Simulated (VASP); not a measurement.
# Co (Fd-3m) in VASP: a series of runs

Runs on Co. Level: PBE. Tasks: single point.

Program: VASP 6.6.1. These are calculated values, not measurements. Logs are shortened: lines on timing, memory, paths and dates and some standing lists are left out, and cuts for length are marked.

**1. The cell of the first run**

Symmetry: Fd-3m, No. 227, cubic system. The conventional cell has a = 6.348 Å, b = 6.348 Å, c = 6.348 Å, α = 90.00°, β = 90.00°, γ = 90.00°. Co (site symmetry -3m) has 12 Co at 2.24 to 2.63 Å within 3.0 Å. Within 3.5 Å of Co (site symmetry -43m) lie 16 Co at 2.63 to 2.75 Å.

This isn't the form of Co at room conditions, which is hcp.

**2. Single point, PBE, collinear spin, ferromagnetic start**

Contents of INCAR:

```
SYSTEM = Co
ALGO = Normal
EDIFF = 1E-7
ENCUT = 520
GGA = PE
ISIF = 2
ISMEAR = -1
ISPIN = 2
LASPH = .True.
LCHARG = .False.
LMAXMIX = 4
LORBIT = 11
LREAL = .False.
LWAVE = .False.
MAGMOM = 2 2 2 2 2 2
NBANDS = 40
NELM = 150
PREC = Accurate
SIGMA = 0.05
```

Contents of KPOINTS:

```
k-points
0
Gamma
  7 7 7
  0 0 0
```

Contents of POSCAR:

```
Co
1.0
    0.0000000000      3.1738884328      3.1738884328
    3.1738884328      0.0000000000      3.1738884328
    3.1738884328      3.1738884328      0.0000000000
Co
6
Direct
    0.1250000000      0.1250000000      0.1250000000
    0.6250000000      0.1250000000      0.1250000000
    0.1250000000      0.6250000000      0.1250000000
    0.1250000000      0.1250000000      0.6250000000
    0.5000000000      0.5000000000      0.5000000000
    0.7500000000      0.7500000000      0.7500000000
```

Potentials or basis: VASP PAW PBE potentials, release 64 (Co).

Launch:

```console
$ cat potpaw_PBE.64/Co/POTCAR > POTCAR
$ mpirun -np 1 vasp_std > vasp.out
```

OUTCAR:

```text
SYSTEM = Co
   EDIFF = 1E-7
   ENCUT = 520
   GGA = PE
   ISIF = 2
   ISMEAR = -1
   ISPIN = 2
   LASPH = .True.
   LORBIT = 11
   LREAL = .False.
   NELM = 150
   PREC = Accurate

 ion  position               nearest neighbor table
   1  0.125  0.125  0.125-   2 2.24   3 2.24   4 2.24   4 2.24   3 2.24   2 2.24   6 2.63   5 2.63
                             6 2.63   5 2.63   6 2.63   5 2.63
   2  0.625  0.125  0.125-   1 2.24   4 2.24   3 2.24   1 2.24   3 2.24   4 2.24   5 2.63   6 2.63
                             5 2.63   5 2.63   6 2.63   6 2.63
   3  0.125  0.625  0.125-   1 2.24   4 2.24   1 2.24   2 2.24   4 2.24   2 2.24   5 2.63   6 2.63
                             5 2.63   6 2.63   6 2.63   5 2.63
   4  0.125  0.125  0.625-   1 2.24   1 2.24   2 2.24   3 2.24   3 2.24   2 2.24   6 2.63   5 2.63
                             6 2.63   5 2.63   6 2.63   5 2.63
   5  0.500  0.500  0.500-   1 2.63   3 2.63   4 2.63   1 2.63   2 2.63   4 2.63   1 2.63   2 2.63
                             3 2.63   2 2.63   3 2.63   4 2.63   6 2.75   6 2.75   6 2.75   6 2.75
   6  0.750  0.750  0.750-   2 2.63   3 2.63   4 2.63   1 2.63   2 2.63   3 2.63   1 2.63   2 2.63
                             4 2.63   1 2.63   3 2.63   4 2.63   5 2.75   5 2.75   5 2.75   5 2.75

  LATTYP: Found a face centered cubic cell.
 ALAT       =     6.3477768656

  Lattice vectors:

 A1 = (   0.0000000000,   3.1738884328,   3.1738884328)
 A2 = (   3.1738884328,   0.0000000000,   3.1738884328)
 A3 = (   3.1738884328,   3.1738884328,   0.0000000000)

Analysis of symmetry for initial positions (statically):
=====================================================================
 Subroutine PRICEL returns:
 Original cell was already a primitive cell.

 Routine SETGRP: Setting up the symmetry group for a
 face centered cubic supercell.

 Subroutine GETGRP returns: Found 48 space group operations
 (whereof 24 operations were pure point group operations)
 out of a pool of 48 trial point group operations.

The static configuration has the point symmetry T_d .
 The point group associated with its full space group is O_h .

Analysis of symmetry for dynamics (positions and initial velocities):
=====================================================================
 Subroutine PRICEL returns:
 Original cell was already a primitive cell.

 Routine SETGRP: Setting up the symmetry group for a
 face centered cubic supercell.

 Subroutine GETGRP returns: Found 48 space group operations
 (whereof 24 operations were pure point group operations)
 out of a pool of 48 trial point group operations.

The dynamic configuration has the point symmetry T_d .
 The point group associated with its full space group is O_h .

Analysis of structural, dynamic, and magnetic symmetry:
=====================================================================
 Subroutine PRICEL returns:
 Original cell was already a primitive cell.

 Routine SETGRP: Setting up the symmetry group for a
 face centered cubic supercell.

 Subroutine GETGRP returns: Found 48 space group operations
 (whereof 24 operations were pure point group operations)
 out of a pool of 48 trial point group operations.

The overall configuration has the point symmetry T_d .
 The point group associated with its full space group is O_h .

 Subroutine INISYM returns: Found 48 space group operations
 (whereof 24 operations are pure point group operations),
 and found     1 'primitive' translations

----------------------------------------------------------------------------------------

                                     Primitive cell

  volume of cell :      63.9448

  direct lattice vectors                    reciprocal lattice vectors
     0.000000000  3.173888433  3.173888433    -0.157535468  0.157535468  0.157535468
     3.173888433  0.000000000  3.173888433     0.157535468 -0.157535468  0.157535468
     3.173888433  3.173888433  0.000000000     0.157535468  0.157535468 -0.157535468

  length of vectors
     4.488556067  4.488556067  4.488556067     0.272859435  0.272859435  0.272859435

  position of ions in fractional coordinates (direct lattice)
     0.125000000  0.125000000  0.125000000
     0.625000000  0.125000000  0.125000000
     0.125000000  0.625000000  0.125000000
     0.125000000  0.125000000  0.625000000
     0.500000000  0.500000000  0.500000000
[... 60 lines left out ...]
   number of dos      NEDOS =    301   number of ions     NIONS =      6
   total plane-waves  NPLWV =  46656
   dimension x,y,z NGX =    36 NGY =   36 NGZ =   36
   dimension x,y,z NGXF=    72 NGYF=   72 NGZF=   72
   ions per type =               6
   NGX,Y,Z   is equivalent  to a cutoff of  13.33, 13.33, 13.33 a.u.
   NGXF,Y,Z  is equivalent  to a cutoff of  26.67, 26.67, 26.67 a.u.
 SYSTEM =  Co
   PREC   = accura    normal or accurate (medium, high low for compatibility)
   ISTART =      0    job   : 0-new  1-cont  2-samecut
   ICHARG =      2    charge: 1-file 2-atom 10-const
   ISPIN  =      2    spin polarized calculation?
   LNONCOLLINEAR =      F non collinear calculations
   LSORBIT =      F    spin-orbit coupling
   LASPH  =      T    aspherical Exc in radial PAW
   ENCUT  =  520.0 eV  38.22 Ry    6.18 a.u.   8.35  8.35  8.35*2*pi/ulx,y,z
   NELM   =    150;   NELMIN=  2; NELMDL= -5     # of ELM steps
   EDIFF  = 0.1E-06   stopping-criterion for ELM
   LREAL  =      F    real-space projection
   EDIFFG = 0.1E-05   stopping-criterion for IOM
   NSW    =      0    number of steps for IOM
   IBRION =     -1    ionic relax: 0-MD 1-quasi-New 2-CG
   NFREE  =      0    steps in history (QN), initial steepest desc. (CG)
   ISIF   =      2    stress and relaxation
   ISYM   =      2    0-nonsym 1-usesym 2-fastsym
   POTIM  = 0.5000    time-step for ionic-motion
   TEBEG  =    0.0;   TEEND  =   0.0 temperature during run
   PSTRESS=    0.0 pullay stress
   NELECT =      54.0000    total number of electrons
   NUPDOWN=      -1.0000    fix difference up-down
   EMIN   =  10.00;   EMAX   =-10.00  energy-range for DOS
   EFERMI =   0.00;   METHOD = LEGACY
   ISMEAR =    -1;   SIGMA  =   0.05  broadening in eV -4-tet -1-fermi 0-gaus
   EFERMI_NEDOS =   21; number of points for ismear=-14 and -15
   IALGO  =     38    algorithm
   IMIX   =      4    mixing-type and parameters
     AMIX     =   0.40;   BMIX     =  1.00
     AMIX_MAG =   1.60;   BMIX_MAG =  1.00
  volume/ion in A,a.u.               =      10.66        71.92
  Fermi-wavevector in a.u.,A,eV,Ry     =   1.547407  2.924174 32.578702  2.394467
  Thomas-Fermi vector in A             =   2.652504
   LORBIT       =     11    0 simple, 1 ext, 2 COOP (PROOUT), +10 PAW based schemes
   GGA     = PE    functional components
   LHFCALC =     F    Hartree Fock is set to
   AEXX    =    0.0000 exact exchange contribution
   IVDW    =     0    specifies the selected vdW correction
   LEPSILON=     F    determine dielectric tensor
   LRPA    =     F    only Hartree local field effects (RPA)
 spin polarized calculation
  energy-cutoff  :      520.00
  volume of cell :       63.94
 maximum number of plane-waves:      1759
 NGX is ok and might be reduce to    36

 number of electron      53.9999988 magnetization      10.0099532

 number of electron      53.9999988 magnetization       9.7383398

 Free energy of the ion-electron system (eV)
  ---------------------------------------------------
  ext. energy  EPLUGINS =         0.00000000
  ---------------------------------------------------
  free energy    TOTEN  =       -40.84676581 eV

  energy without entropy =      -40.79156681  energy(sigma->0) =      -40.81916631

 E-fermi :  10.8655     XC(G=0): -13.4726

 val. band max:       10.8569296483   @ k =  -0.2857   0.4286   0.1429
 cond. band min:      10.8729861051   @ k =  -0.4286   0.2857   0.1429
 fundamental gap:      0.0160564568
 Fermi energy:        10.8655052231

 spin component 1

 k-point     1 :       0.0000    0.0000    0.0000
  band No.  band energies     occupation
      1       1.4646      1.00000
      2       4.2208      1.00000
      3       5.4743      1.00000
      4       5.4743      1.00000
      5       5.4743      1.00000
      6       6.1572      1.00000
[... 829 lines left out ...]
     38      18.5504      0.00000
     39      22.0861      0.00000
 Fermi energy:        10.8655052231

 spin component 2

 k-point     1 :       0.0000    0.0000    0.0000
  band No.  band energies     occupation
      1       1.4993      1.00000
      2       5.3014      1.00000
      3       6.6169      1.00000
      4       6.6169      1.00000
      5       6.6169      1.00000
      6       7.3334      1.00000
[... 829 lines left out ...]
     38      19.2628      0.00000
     39      22.5616      0.00000
 [bands above 39 left out]

------------------------ aborting loop because EDIFF is reached ----------------------------------------

  FORCE on cell =-STRESS in cart. coord.  units (eV):
  Direction    XX          YY          ZZ          XY          YZ          ZX
  --------------------------------------------------------------------------------------
  -------------------------------------------------------------------------------------
  Total        6.1873700      6.1873700      6.1873700      0.0000000      0.0000000     -0.0000000
  in kB      155.0285561    155.0285561    155.0285561      0.0000000      0.0000000     -0.0000000
  external PRESSURE =     155.0285561 kB  Pullay stress =       0.0000000 kB

 VOLUME and BASIS-vectors are now :
 -----------------------------------------------------------------------------
  energy-cutoff  :      520.00
  volume of cell :       63.94
      direct lattice vectors                 reciprocal lattice vectors
     0.000000000  3.173888433  3.173888433    -0.157535468  0.157535468  0.157535468
     3.173888433  0.000000000  3.173888433     0.157535468 -0.157535468  0.157535468
     3.173888433  3.173888433  0.000000000     0.157535468  0.157535468 -0.157535468

 POSITION                                       TOTAL-FORCE (eV/Angst)
 -----------------------------------------------------------------------------------
      0.79347      0.79347      0.79347        -0.000000      0.000000     -0.000000
      0.79347      2.38042      2.38042        -0.000000      0.000000     -0.000000
      2.38042      0.79347      2.38042        -0.000000      0.000000     -0.000000
      2.38042      2.38042      0.79347        -0.000000      0.000000     -0.000000
      3.17389      3.17389      3.17389         0.000000      0.000000      0.000000
      4.76083      4.76083      4.76083        -0.000000     -0.000000     -0.000000
 -----------------------------------------------------------------------------------
    total drift:                                0.000000      0.000000      0.000000

  FREE ENERGIE OF THE ION-ELECTRON SYSTEM (eV)
  ---------------------------------------------------
  free  energy   TOTEN  =       -40.8467658129 eV

  energy  without entropy=      -40.7915668140  energy(sigma->0) =      -40.81916631

 total charge

# of ion       s       p       d       tot
------------------------------------------
    1        0.561   0.622   7.355   8.538
    2        0.561   0.622   7.355   8.538
    3        0.561   0.622   7.355   8.538
    4        0.561   0.622   7.355   8.538
    5        0.410   0.440   7.220   8.070
    6        0.410   0.440   7.220   8.070
--------------------------------------------------
tot          3.063   3.366  43.862  50.291

 magnetization (x)

# of ion       s       p       d       tot
------------------------------------------
    1       -0.012  -0.056   1.666   1.598
    2       -0.012  -0.056   1.666   1.598
    3       -0.012  -0.056   1.666   1.598
    4       -0.012  -0.056   1.666   1.598
    5       -0.010  -0.042   1.756   1.704
    6       -0.010  -0.042   1.756   1.704
--------------------------------------------------
tot         -0.067  -0.309  10.177   9.801
```

It took 2 min on 1 thread of AMD EPYC 9R45 (Zen 5), shared host; peak memory 0.24 GiB.

What came out:

```yaml
Free_energy: -40.8468 eV
Pressure: 15.5 GPa
Net_moment: 9.74 μB per cell
Site_moments: Co +1.60, +1.70 (each value once) μB
Valence_electrons_inside_the_program's_atomic_spheres: Co 8.54, 8.07 (each value once)
```

Caveat: the cell stands under pressure.

**3. Single point, PBE, collinear spin, ferromagnetic start**

This run uses another cell than the first one, of 10.88 Å³/atom.

Contents of INCAR:

```
ALGO = Fast
EDIFF = 1E-6
ENCUT = 520
GGA = PE
ISIF = 2
ISMEAR = -1
ISPIN = 2
LASPH = T
LCHARG = F
LMAXMIX = 4
LORBIT = 11
LREAL = F
LWAVE = F
MAGMOM = 2 2 2 2 2 2
NBANDS = 40
NELM = 150
PREC = Accurate
SIGMA = 0.05
```

Contents of KPOINTS:

```
k-points
0
Gamma
  7 7 7
```

POSCAR: that of step 2 with these lines changed.

```diff
@@ -2,5 +2,5 @@
 1.0
-    0.0000000000      3.1738884328      3.1738884328
-    3.1738884328      0.0000000000      3.1738884328
-    3.1738884328      3.1738884328      0.0000000000
+    0.0000000000      3.1957780103      3.1957780103
+    3.1957780103      0.0000000000      3.1957780103
+    3.1957780103      3.1957780103      0.0000000000
 Co
```

Potentials or basis: VASP PAW PBE potentials, release 64 (Co).

Launch:

```console
$ cat potpaw_PBE.64/Co/POTCAR > POTCAR
$ mpirun -np 1 vasp_std > vasp.out
```

Run time: 1.8 min. Hardware: 1 thread of AMD EPYC 9R45 (Zen 5), shared host; peak memory 0.24 GiB.

The run converged. Its results:

| Property | Result |
| --- | --- |
| Free energy | -40.9533 eV |
| Pressure | 10.3 GPa |
| Net moment | 9.78 μB per cell |
| Site moments | Co +1.61, +1.72 (each value once) μB |
| Valence electrons inside the program's atomic spheres | Co 8.49, 8.04 (each value once) |

Levels at points of the mesh, in eV from the Fermi level:
Spin up:
| k point | band 30 | band 31 | band 32 | band 33 | band 34 | band 35 |
| --- | --- | --- | --- | --- | --- | --- |
| (0.00, 0.00, 0.00) | -0.16 | -0.16 | 1.23 | 2.81 | 2.81 | 2.81 |
Spin down:
```csv
k point,band 19,band 20,band 21,band 22,band 23,band 24,band 25,band 26
"(0.00, 0.00, 0.00)",-0.56,-0.56,0.13,0.13,0.13,0.59,0.59,0.59
```

Caveat: the cell stands under pressure.

**4. Single point, PBE, collinear spin, ferromagnetic start**

This run uses another cell than the first one, of 11.10 Å³/atom.

Contents of INCAR:

```
PREC     = Accurate       # precision mode
ENCUT    = 520            # plane-wave cutoff, eV
EDIFF    = 1E-6           # SCF threshold, eV
ISMEAR   = -1             # smearing method
SIGMA    = 0.05           # smearing width, eV
LREAL    = False          # projectors in reciprocal space
LASPH    = True           # aspherical terms in the spheres
NELM     = 150            # most SCF steps
ALGO     = Fast           # electronic algorithm
ISIF     = 2              # what is computed and relaxed
LWAVE    = False          # write WAVECAR
LCHARG   = False          # write CHGCAR
ISPIN    = 2              # spin polarisation
MAGMOM   = 2 2 2 2 2 2    # initial moments
LORBIT   = 11             # projections on sites
LMAXMIX  = 4              # l up to which the mixer works
GGA      = PE             # functional
NBANDS   = 40             # bands
```

Contents of KPOINTS:

```
regular mesh
0
Gamma
  7 7 7
```

POSCAR: that of step 3 with these lines changed.

```diff
@@ -2,5 +2,5 @@
 1.0
-    0.0000000000      3.1957780103      3.1957780103
-    3.1957780103      0.0000000000      3.1957780103
-    3.1957780103      3.1957780103      0.0000000000
+    0.0000000000      3.2173717600      3.2173717600
+    3.2173717600      0.0000000000      3.2173717600
+    3.2173717600      3.2173717600      0.0000000000
 Co
```

Launch:

```console
$ cat potpaw_PBE.64/Co/POTCAR > POTCAR
$ mpirun -np 1 vasp_std > vasp.out
```

It took 1.9 min on 1 thread of AMD EPYC 9R45 (Zen 5), shared host; peak memory 0.24 GiB.

Results (log left out):

| Quantity | Value |
| --- | --- |
| Free energy | -41.0185 eV |
| Pressure | 5.6 GPa |
| Net moment | 9.83 μB per cell |
| Site moments | Co +1.62, +1.73 (each value once) μB |
| Valence electrons inside the program's atomic spheres | Co 8.45, 8.01 (each value once) |

Levels at points of the mesh, in eV from the Fermi level:
Spin up:
| k point | band 30 | band 31 | band 32 | band 33 | band 34 | band 35 |
| --- | --- | --- | --- | --- | --- | --- |
| (0.00, 0.00, 0.00) | -0.21 | -0.21 | 1.19 | 2.75 | 2.75 | 2.75 |
Spin down:
| k point | band 20 | band 21 | band 22 | band 23 | band 24 | band 25 |
| --- | --- | --- | --- | --- | --- | --- |
| (0.00, 0.00, 0.00) | -0.54 | 0.13 | 0.13 | 0.13 | 0.58 | 0.58 |

Caveat: the cell stands under pressure.

**5. Single point, PBE, collinear spin, ferromagnetic start**

This run uses another cell than the first one, of 11.10 Å³/atom.

Contents of INCAR:

```
SYSTEM = Co
  ALGO = Fast
  EDIFF = 1E-7
  ENCUT = 520
  GGA = PE
  ISIF = 2
  ISMEAR = -1
  ISPIN = 2
  LASPH = .TRUE.
  LCHARG = .FALSE.
  LMAXMIX = 4
  LORBIT = 11
  LREAL = .FALSE.
  LWAVE = .FALSE.
  MAGMOM = 2 2 2 2 2 2
  NBANDS = 40
  NELM = 150
  PREC = Accurate
  SIGMA = 0.05
```

Contents of KPOINTS:

```
k-points
0
G
  7 7 7
  0 0 0
```

POSCAR is that of step 4.

Launch:

```console
$ cat potpaw_PBE.64/Co/POTCAR > POTCAR
$ mpirun -np 1 vasp_std > vasp.out
```

Run time: 2.1 min. Hardware: 1 thread of AMD EPYC 9R45 (Zen 5), shared host; peak memory 0.24 GiB.

It converged, with:

- Free energy: -41.0185 eV
- Pressure: 5.5 GPa
- Net moment: 9.83 μB per cell
- Site moments: Co +1.62, +1.73 (each value once) μB
- Valence electrons inside the program's atomic spheres: Co 8.45, 8.01 (each value once)

Levels at points of the mesh, in eV from the Fermi level:
Spin up:
| k point | band 30 | band 31 | band 32 | band 33 | band 34 | band 35 |
| --- | --- | --- | --- | --- | --- | --- |
| (0.00, 0.00, 0.00) | -0.21 | -0.21 | 1.19 | 2.75 | 2.75 | 2.75 |
Spin down:
```csv
k point,band 18,band 19,band 20,band 21,band 22,band 23,band 24,band 25,band 26,band 27
"(0.00, 0.00, 0.00)",-0.88,-0.54,-0.54,0.13,0.13,0.13,0.58,0.58,0.58,0.89
```

Caveat: the cell stands under pressure.

**6. Overview**

| cell | gap on the mesh (eV) | pressure (GPa) | moment (μB) |
| --- | --- | --- | --- |
| a = 4.489 Å, angles 60.0°, 6 atoms | none | 15.5 | 9.74 |
| a = 4.520 Å, angles 60.0°, 6 atoms | none | 10.3 | 9.78 |
| a = 4.550 Å, angles 60.0°, 6 atoms | none | 5.5 | 9.83 |

Alike in all rows: task single point; level PBE; potentials or basis VASP PAW PBE potentials, release 64 (Co); spin collinear, ferromagnetic start; k mesh 7 × 7 × 7; cutoff (eV) 520; smearing fermi-dirac 0.05 eV.

Caveats: the cell stands under pressure.

Absolute energies hang on the potentials; compare differences alone.
